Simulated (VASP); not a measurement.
# AcAs (P6_3/mmc) in VASP: further runs, part 2 of 3

VASP 6.6.1. Earlier steps stand in the parts before.

**4. Single point, PBEsol**

INCAR reads:

```
SYSTEM = AcAs
PREC = Accurate
ENCUT = 520
EDIFF = 1E-6
ISMEAR = 0
SIGMA = 0.05
LREAL = .False.
LASPH = .True.
NELM = 100
ALGO = Normal
ISIF = 2
LWAVE = .False.
LCHARG = .False.
GGA = PS
NBANDS = 24
```

KPOINTS reads:

```
Automatic mesh
0
Gamma
  8 8 4
  0 0 0
```

POSCAR reads:

```
AcAs
1.0
    4.3703425094      0.0000000000      0.0000000000
   -2.1851712547      3.7848276363      0.0000000000
    0.0000000000      0.0000000000      7.6439969219
Ac As
2 2
Direct
    0.3333333333      0.6666666667      0.2500000000
    0.6666666667      0.3333333333      0.7500000000
    0.0000000000      0.0000000000      0.0000000000
    0.0000000000      0.0000000000      0.5000000000
```

Potentials or basis: VASP PAW PBE potentials, release 64 (Ac, As).

Launch:

```sh
> cat potpaw_PBE.64/Ac/POTCAR potpaw_PBE.64/As/POTCAR > POTCAR
> mpirun -np 1 vasp_std > vasp.out
```

OUTCAR:

```text
SYSTEM = AcAs
   PREC = Accurate
   ENCUT = 520
   EDIFF = 1E-6
   ISMEAR = 0
   LREAL = .False.
   LASPH = .True.
   NELM = 100
   ISIF = 2
   GGA = PS

 ion  position               nearest neighbor table
   1  0.333  0.667  0.250-   3 3.17   4 3.17   3 3.17   4 3.17   3 3.17   4 3.17
   2  0.667  0.333  0.750-   3 3.17   4 3.17   3 3.17   4 3.17   3 3.17   4 3.17
   3  0.000  0.000  0.000-   1 3.17   2 3.17   1 3.17   2 3.17   2 3.17   1 3.17
   4  0.000  0.000  0.500-   1 3.17   2 3.17   1 3.17   2 3.17   2 3.17   1 3.17

  LATTYP: Found a hexagonal cell.
[... 851 lines left out ...]
  --------------------------------------------------------------------------------------
  -------------------------------------------------------------------------------------
  Total        0.0937594      0.0937594      0.0960697      0.0000000      0.0000000      0.0000000
  in kB        1.1880736      1.1880736      1.2173491      0.0000000      0.0000000      0.0000000
  external PRESSURE =       1.1978321 kB  Pullay stress =       0.0000000 kB

 VOLUME and BASIS-vectors are now :
 -----------------------------------------------------------------------------
  energy-cutoff  :      520.00
  volume of cell :      126.44
      direct lattice vectors                 reciprocal lattice vectors
     4.370342509  0.000000000  0.000000000     0.228815018  0.132106412  0.000000000
    -2.185171255  3.784827636  0.000000000     0.000000000  0.264212824  0.000000000
     0.000000000  0.000000000  7.643996922     0.000000000  0.000000000  0.130821612

 POSITION                                       TOTAL-FORCE (eV/Angst)
 -----------------------------------------------------------------------------------
     -0.00000      2.52322      1.91100         0.000000      0.000000      0.000000
      2.18517      1.26161      5.73300        -0.000000     -0.000000      0.000000
      0.00000      0.00000      0.00000         0.000000     -0.000000      0.000000
      0.00000      0.00000      3.82200         0.000000     -0.000000      0.000000
 -----------------------------------------------------------------------------------
    total drift:                                0.000000     -0.000000      0.000000

  FREE ENERGIE OF THE ION-ELECTRON SYSTEM (eV)
  ---------------------------------------------------
  free  energy   TOTEN  =       -24.6629087694 eV

  energy  without entropy=      -24.6618958499  energy(sigma->0) =      -24.66240231
```

stdout:

```text
POSCAR found type information on POSCAR AcAs
 POSCAR found :  2 types and       4 ions
 scaLAPACK will be used
 -----------------------------------------------------------------------------
|                                                                             |
|                                                                             |
|     You enforced a specific xc type in the INCAR file but a different       |
|     I HOPE YOU KNOW WHAT YOU ARE DOING!                                     |
|                                                                             |
 -----------------------------------------------------------------------------

 LDA part: xc-table for (Slater+PW92), standard interpolation
 POSCAR, INCAR and KPOINTS ok, starting setup
 FFT: planning ... GRIDC
 FFT: planning ... GRID_SOFT
 FFT: planning ... GRID
 WAVECAR not read
 entering main loop
```

Run time: 46 s. Hardware: 1 thread of Intel Xeon 6975P-C (Granite Rapids), shared host; peak memory 0.32 GiB.

Results:

```yaml
Free_energy: -24.6629 eV
Pressure: 0.1 GPa
Band_gap_on_the_k_mesh: zero (bands 16 and 17 overlap by 0.34 eV)
```

Caveat: the PAW data sets were made with another functional, which shifts forces and pressure a little; spin-orbit coupling is left out, which moves the levels of the heavy elements.

**5. Relaxation of shape and atoms at fixed volume, PBEsol**

INCAR reads:

```
SYSTEM = AcAs
PREC = Accurate
ENCUT = 600
EDIFF = 1E-6
ISMEAR = 0
SIGMA = 0.05
LREAL = .FALSE.
LASPH = .TRUE.
NELM = 100
ALGO = Normal
ISIF = 4
LWAVE = .FALSE.
LCHARG = .FALSE.
GGA = PS
IBRION = 2
NSW = 60
EDIFFG = -0.01
```

KPOINTS reads:

```
Automatic mesh
0
G
  8 8 4
  0 0 0
```

POSCAR reads:

```
AcAs
1.0
    4.3771749450      0.0000000000      0.0000000000
   -2.1885874725      3.7907446992      0.0000000000
    0.0000000000      0.0000000000      7.6201521560
Ac As
2 2
Direct
    0.3333333333      0.6666666667      0.2500000000
    0.6666666667      0.3333333333      0.7500000000
    0.0000000000      0.0000000000      0.0000000000
    0.0000000000      0.0000000000      0.5000000000
```

Potentials or basis: VASP PAW PBE potentials, release 64 (Ac, As).

Launch:

```sh
> cat potpaw_PBE.64/Ac/POTCAR potpaw_PBE.64/As/POTCAR > POTCAR
> mpirun -np 1 vasp_std > vasp.out
```

OUTCAR:

```text
SYSTEM = AcAs
   PREC = Accurate
   ENCUT = 600
   EDIFF = 1E-6
   ISMEAR = 0
   LREAL = .FALSE.
   LASPH = .TRUE.
   NELM = 100
   ISIF = 4
   GGA = PS
   IBRION = 2
   NSW = 60
   EDIFFG = -0.01

 ion  position               nearest neighbor table
   1  0.333  0.667  0.250-   3 3.16   4 3.16   3 3.16   4 3.16   3 3.16   4 3.16
   2  0.667  0.333  0.750-   3 3.16   4 3.16   3 3.16   4 3.16   3 3.16   4 3.16
   3  0.000  0.000  0.000-   1 3.16   2 3.16   2 3.16   1 3.16   2 3.16   1 3.16
   4  0.000  0.000  0.500-   1 3.16   2 3.16   2 3.16   1 3.16   2 3.16   1 3.16

  LATTYP: Found a hexagonal cell.
 ALAT       =     4.3771749450
 C/A-ratio  =     1.7408836183

  Lattice vectors:

 A1 = (   4.3771749450,   0.0000000000,   0.0000000000)
 A2 = (  -2.1885874725,   3.7907446992,   0.0000000000)
 A3 = (   0.0000000000,   0.0000000000,   7.6201521560)

Analysis of symmetry for initial positions (statically):
=====================================================================
 Subroutine PRICEL returns:
 Original cell was already a primitive cell.

 Routine SETGRP: Setting up the symmetry group for a
 hexagonal supercell.

 Subroutine GETGRP returns: Found 24 space group operations
 (whereof 12 operations were pure point group operations)
[... 179 lines left out ...]
  -------------------------------------------------------------------------------------
  Total       -0.0005763     -0.0005763      0.3270402      0.0000000      0.0000000      0.0000000
  in kB       -0.0073027     -0.0073027      4.1440946      0.0000000      0.0000000      0.0000000
  external PRESSURE =       1.3764964 kB  Pullay stress =       0.0000000 kB
[... 63 lines left out ...]
--------------------------------------- Ionic step        3  -------------------------------------------

 number of electron      32.0000000 magnetization

 Free energy of the ion-electron system (eV)
  ---------------------------------------------------
  ext. energy  EPLUGINS =         0.00000000
  ---------------------------------------------------
  free energy    TOTEN  =       -24.66286679 eV

  energy without entropy =      -24.66185373  energy(sigma->0) =      -24.66236026

 E-fermi :   5.4983     XC(G=0):  -9.7825

 val. band max:        5.4622209097   @ k =   0.5000   0.0000   0.0000
 cond. band min:       5.5764173155   @ k =   0.1250   0.0000   0.0000
 fundamental gap:      0.1141964058
 Fermi energy:         5.4983032522

 k-point     1 :       0.0000    0.0000    0.0000
  band No.  band energies     occupation
      1     -29.3521      2.00000
      2     -29.3345      2.00000
      3      -9.7366      2.00000
      4      -8.9774      2.00000
      5      -8.9774      2.00000
      6      -8.9686      2.00000
[... 541 lines left out ...]
     19       9.0875      0.00000
     20       9.0878      0.00000

 [... further k-points ...]

------------------------ aborting loop because EDIFF is reached ----------------------------------------

  FORCE on cell =-STRESS in cart. coord.  units (eV):
  Direction    XX          YY          ZZ          XY          YZ          ZX
  --------------------------------------------------------------------------------------
  -------------------------------------------------------------------------------------
  Total        0.0949232      0.0949232      0.0778516     -0.0000000      0.0000000      0.0000000
  in kB        1.2028204      1.2028204      0.9864977     -0.0000000      0.0000000      0.0000000
  external PRESSURE =       1.1307128 kB  Pullay stress =       0.0000000 kB
[... 19 lines left out ...]
  FREE ENERGIE OF THE ION-ELECTRON SYSTEM (eV)
  ---------------------------------------------------
  free  energy   TOTEN  =       -24.6628667908 eV

  energy  without entropy=      -24.6618537336  energy(sigma->0) =      -24.66236026

 reached required accuracy - stopping structural energy minimisation
```

CONTCAR:

```text
AcAs
   1.00000000000000
     4.3699799014992768    0.0000000000000000    0.0000000000000000
    -2.1849899507496384    3.7845136087470039    0.0000000000000000
     0.0000000000000000    0.0000000000000000    7.6452655264374823
  Ac              As
     2     2
Direct
     0.3333333332999970    0.6666666667000030    0.2500000000000000
     0.6666666667000030    0.3333333332999970    0.7500000000000000
     0.0000000000000000    0.0000000000000000    0.0000000000000000
     0.0000000000000000    0.0000000000000000    0.5000000000000000

  0.00000000E+00  0.00000000E+00  0.00000000E+00
  0.00000000E+00  0.00000000E+00  0.00000000E+00
  0.00000000E+00  0.00000000E+00  0.00000000E+00
  0.00000000E+00  0.00000000E+00  0.00000000E+00
```

It took 82 s on 1 thread of Intel Xeon 6975P-C (Granite Rapids), shared host; peak memory 0.36 GiB.

Results:

```yaml
Free_energy: -24.6629 eV
Energy_gained_by_relaxing: 0.1 meV/atom
Ionic_steps: 3
Pressure_after_relaxing: 0.1 GPa
Band_gap_on_the_k_mesh: zero (bands 16 and 17 overlap by 0.35 eV)
```

Step by step:
```
step  energy change (eV)  largest force (eV/Å)  pressure (GPa)  volume (Å³)
   1              0.0000                0.0000            0.14       126.44
   2             -0.0005                0.0000            0.11       126.44
   3             -0.0005                0.0000            0.11       126.44
```

Final structure:
```
Ac As
1.0
     4.36998    0.00000    0.00000
    -2.18499    3.78451    0.00000
     0.00000    0.00000    7.64527
Ac As
2 2
Direct
  0.33333 0.66667 0.25000
  0.66667 0.33333 0.75000
  0.00000 0.00000 0.00000
  0.00000 0.00000 0.50000
```

Caveat: the PAW data sets were made with another functional, which shifts forces and pressure a little; spin-orbit coupling is left out, which moves the levels of the heavy elements.

**6. Single point, PBEsol (32.26 Å³/atom)**

This run uses another cell than the first one, of 32.26 Å³/atom.

INCAR reads:

```
SYSTEM = AcAs
ALGO = Normal ; EDIFF = 1E-6
ENCUT = 520 ; GGA = PS
ISIF = 2 ; ISMEAR = 0
LASPH = .True. ; LCHARG = .False.
LREAL = .False. ; LWAVE = .False.
NBANDS = 24 ; NELM = 100
PREC = Accurate ; SIGMA = 0.05
```

KPOINTS reads:

```
k-points
0
Gamma
  8 8 4
  0 0 0
```

POSCAR reads:

```
AcAs
1.0
    4.4033745667      0.0000000000      0.0000000000
   -2.2016872834      3.8134342372      0.0000000000
    0.0000000000      0.0000000000      7.6845238136
Ac As
2 2
Direct
    0.3333333333      0.6666666667      0.2500000000
    0.6666666667      0.3333333333      0.7500000000
    0.0000000000      0.0000000000      0.0000000000
    0.0000000000      0.0000000000      0.5000000000
```

Potentials or basis: VASP PAW PBE potentials, release 64 (Ac, As).

Launch:

```sh
> cat potpaw_PBE.64/Ac/POTCAR potpaw_PBE.64/As/POTCAR > POTCAR
> mpirun -np 1 vasp_std > vasp.out
```

OUTCAR:

```text
SYSTEM = AcAs
   EDIFF = 1E-6
   ENCUT = 520
   GGA = PS
   ISIF = 2
   ISMEAR = 0
   LASPH = .True.
   LREAL = .False.
   NELM = 100
   PREC = Accurate

 ion  position               nearest neighbor table
   1  0.333  0.667  0.250-   3 3.19   4 3.19   3 3.19   4 3.19   3 3.19   4 3.19
   2  0.667  0.333  0.750-   3 3.19   4 3.19   3 3.19   4 3.19   3 3.19   4 3.19
   3  0.000  0.000  0.000-   1 3.19   2 3.19   2 3.19   1 3.19   2 3.19   1 3.19
   4  0.000  0.000  0.500-   1 3.19   2 3.19   2 3.19   1 3.19   2 3.19   1 3.19

[... 852 lines left out ...]
  --------------------------------------------------------------------------------------
  -------------------------------------------------------------------------------------
  Total       -0.9046787     -0.9046787     -0.9025022      0.0000000     -0.0000000      0.0000000
  in kB      -11.2327504    -11.2327504    -11.2057263      0.0000000     -0.0000000      0.0000000
  external PRESSURE =     -11.2237424 kB  Pullay stress =       0.0000000 kB

 VOLUME and BASIS-vectors are now :
 -----------------------------------------------------------------------------
  energy-cutoff  :      520.00
  volume of cell :      129.04
      direct lattice vectors                 reciprocal lattice vectors
     4.403374567  0.000000000  0.000000000     0.227098555  0.131115412  0.000000000
    -2.201687283  3.813434237  0.000000000     0.000000000  0.262230823  0.000000000
     0.000000000  0.000000000  7.684523814     0.000000000  0.000000000  0.130131681

 POSITION                                       TOTAL-FORCE (eV/Angst)
 -----------------------------------------------------------------------------------
     -0.00000      2.54229      1.92113        -0.000000     -0.000000      0.000000
      2.20169      1.27114      5.76339         0.000000     -0.000000      0.000000
      0.00000      0.00000      0.00000        -0.000000      0.000000      0.000000
      0.00000      0.00000      3.84226        -0.000000      0.000000      0.000000
 -----------------------------------------------------------------------------------
    total drift:                               -0.000000      0.000000     -0.000000

  FREE ENERGIE OF THE ION-ELECTRON SYSTEM (eV)
  ---------------------------------------------------
  free  energy   TOTEN  =       -24.6544809924 eV

  energy  without entropy=      -24.6534591362  energy(sigma->0) =      -24.65397006
```

OSZICAR:

```text
N       E                     dE             d eps       ncg     rms          rms(c)
DAV:   1     0.308481070075E+03    0.30848E+03   -0.12168E+04  1440   0.118E+03
DAV:   2     0.184769343790E+02   -0.29000E+03   -0.28178E+03  1624   0.323E+02
DAV:   3    -0.226328737056E+02   -0.41110E+02   -0.39174E+02  2456   0.116E+02
DAV:   4    -0.255828388704E+02   -0.29500E+01   -0.29397E+01  2520   0.286E+01
DAV:   5    -0.257202803508E+02   -0.13744E+00   -0.13733E+00  2288   0.562E+00    0.193E+01
DAV:   6    -0.247221012979E+02    0.99818E+00   -0.20802E+00  2200   0.534E+00    0.125E+01
DAV:   7    -0.247051517845E+02    0.16950E-01   -0.13509E+00  2144   0.480E+00    0.209E+00
DAV:   8    -0.246623496366E+02    0.42802E-01   -0.55103E-01  1904   0.267E+00    0.474E-01
DAV:   9    -0.246540695175E+02    0.82801E-02   -0.56945E-02  1960   0.127E+00    0.216E-01
DAV:  10    -0.246544924144E+02   -0.42290E-03   -0.52669E-03  2192   0.305E-01    0.203E-01
DAV:  11    -0.246544915768E+02    0.83764E-06   -0.70827E-04  2192   0.138E-01    0.233E-02
DAV:  12    -0.246544815046E+02    0.10072E-04   -0.65935E-05  2296   0.493E-02    0.101E-02
DAV:  13    -0.246544809924E+02    0.51222E-06   -0.88406E-06  2072   0.179E-02
   1 F= -.24654481E+02 E0= -.24653970E+02  d E =-.102186E-02
```

stdout:

```text
POSCAR found type information on POSCAR AcAs
 POSCAR found :  2 types and       4 ions
 scaLAPACK will be used
 -----------------------------------------------------------------------------
|                                                                             |
|                                                                             |
|     You enforced a specific xc type in the INCAR file but a different       |
|     I HOPE YOU KNOW WHAT YOU ARE DOING!                                     |
|                                                                             |
 -----------------------------------------------------------------------------

 LDA part: xc-table for (Slater+PW92), standard interpolation
 POSCAR, INCAR and KPOINTS ok, starting setup
 FFT: planning ... GRIDC
 FFT: planning ... GRID_SOFT
 FFT: planning ... GRID
 WAVECAR not read
 entering main loop
```

It took 45 s on 1 thread of Intel Xeon 6975P-C (Granite Rapids), shared host; peak memory 0.32 GiB.

What came out:

```
Free energy            : -24.6545 eV
Pressure               : -1.1 GPa
Band gap on the k mesh : zero (bands 16 and 17 overlap by 0.35 eV)
```

Levels at points of the mesh, in eV from the Fermi level:
| k point | band 13 | band 14 | band 15 | band 16 | band 17 | band 18 | band 19 | band 20 |
| --- | --- | --- | --- | --- | --- | --- | --- | --- |
| (0.00, 0.00, 0.00) | -1.38 | -0.89 | -0.89 | 0.30 | 0.85 | 1.04 | 1.64 | 1.64 |
| (0.50, 0.00, 0.00) | -1.94 | -1.86 | -0.51 | -0.17 | -0.04 | 2.16 | 2.85 | 3.46 |
| (0.00, 0.00, 0.50) | -1.23 | -1.23 | -1.23 | -1.23 | 2.06 | 2.06 | 2.72 | 2.72 |
| (0.50, 0.00, 0.50) | -1.92 | -1.92 | -1.26 | -1.26 | 1.16 | 1.16 | 4.25 | 4.25 |

Caveat: the PAW data sets were made with another functional, which shifts forces and pressure a little; spin-orbit coupling is left out, which moves the levels of the heavy elements.

(Continued in part 3 of 3.)

The gap in the log of VASP goes by the Fermi energy; the results here count the filled bands.